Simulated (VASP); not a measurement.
The system is LaZn.

```
La Zn
1.0
     3.75000    0.00000    0.00000
     0.00000    3.75000    0.00000
     0.00000    0.00000    3.75000
La Zn
1 1
Direct
  0.50000 0.50000 0.50000
  0.00000 0.00000 0.00000
```

| Quantity | Value |
| --- | --- |
| Program | VASP 6.6.1 |
| Task | relaxation of cell and atoms |
| Functional | LDA |
| Potentials or basis | VASP PAW LDA potentials, release 64 (La, Zn) |
| Cutoff | 500 eV |
| k mesh | 10 × 10 × 10 |
| Occupations | fermi-dirac, width 0.08 eV |
| Spin | no spin polarisation |

At the start: pressure -4.1 GPa; volume 26.37 Å³/atom.

Q: Where does the relaxation end?

A: Over 6 steps the energy falls by 28.5 meV/atom and the volume is 24.26 Å³/atom (-8.0 %); space group Pm-3m (No. 221, to 0.1 Å) before and after.

Step by step:
| step | energy change (eV) | largest force (eV/Å) | pressure (GPa) | volume (Å³) |
| --- | --- | --- | --- | --- |
| 1 | 0.0000 | 0.0000 | -4.06 | 52.73 |
| 2 | -0.0550 | 0.0000 | 0.90 | 47.80 |
| 3 | -0.0570 | 0.0000 | -0.02 | 48.52 |
| 4 | -0.0570 | 0.0000 | 0.11 | 48.44 |
| 5 | -0.0570 | 0.0000 | -0.03 | 48.55 |
| 6 | -0.0570 | 0.0000 | 0.00 | 48.53 |

Final structure:
```
La Zn
1.0
     3.64748    0.00000    0.00000
     0.00000    3.64748    0.00000
     0.00000    0.00000    3.64748
La Zn
1 1
Direct
  0.50000 0.50000 0.50000
  0.00000 0.00000 0.00000
```

The LDA cell relaxation behind this (2 atoms in its input) took 2.6 min (wall time) on one MPI rank of Intel Xeon 8481C. Launch command: `mpirun -np 1 vasp_std > vasp.out`. The host was shared with other jobs, which can slow a run.
